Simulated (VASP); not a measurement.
A run of VASP 6.6.1 is set up as follows.

The input INCAR:

```
  PREC = Accurate
  ENCUT = 600
  EDIFF = 1E-7
  ISMEAR = 0
  SIGMA = 0.2
  LREAL = False
  LASPH = True
  NELM = 120
  ALGO = Normal
  ISIF = 3
  LWAVE = False
  LCHARG = False
  GGA = PE
  IBRION = 2
  NSW = 36
  EDIFFG = -0.08
  GGA_COMPAT = False
  NELMIN = 4
```

KPOINTS

```
regular mesh
0
Gamma
  4 4 4
```

File POSCAR:

```
HfC4
1.0
    4.5808954300      0.0000000000      0.0000000000
   -2.2904477100      3.9671718100      0.0000000000
    0.0000000000      0.0000000000      4.1641194600
Hf C
1 4
Direct
    0.0000000000      0.0000000000      0.0000000000
    0.3333333300      0.6666666700      0.5000000000
    0.6666666700      0.3333333300      0.5000000000
    0.3333333300      0.6666666700      0.0000000000
    0.6666666700      0.3333333300      0.0000000000
```

Potentials or basis: VASP PAW PBE potentials, release 64 (Hf_pv, C).

The run is started by

```sh
$ cat potpaw_PBE.64/Hf_pv/POTCAR potpaw_PBE.64/C/POTCAR > POTCAR
$ mpirun -np 1 vasp_std > vasp.out
```

What does it give for the band gap on the k mesh?

Zero (bands 13 and 14 overlap by 3.45 eV).

What does it give for the relaxed cell?

a = 4.358 Å, b = 4.358 Å, c = 2.731 Å, α = 90.00°, β = 90.00°, γ = 120.00°.

Estimate the relaxed volume.

8.98 Å³/atom.

Final structure:
```xyz
5
Lattice="4.3580 0.0000 0.0000 -2.1790 3.7742 0.0000 0.0000 0.0000 2.7313" Properties=species:S:1:pos:R:3 pbc="T T T"
Hf    0.0000    0.0000    0.0000
C     0.0000    2.5161    1.3656
C     2.1790    1.2581    1.3656
C     0.0000    2.5161    0.0000
C     2.1790    1.2581    0.0000
```

Caveat: the k points lie up to 0.58 Å⁻¹ apart in the final cell, too coarse for converged energies and pressures of a metal; the volume moved by over 15 % at a fixed basis, so the end points are rough; spin-orbit coupling is left out, which moves the levels of the heavy elements.

Cost: the PBE cell relaxation behind this (5 atoms in its input) took 4.1 min (wall time) on one MPI rank of Intel Xeon 8481C. The host was shared, so the time is rough.
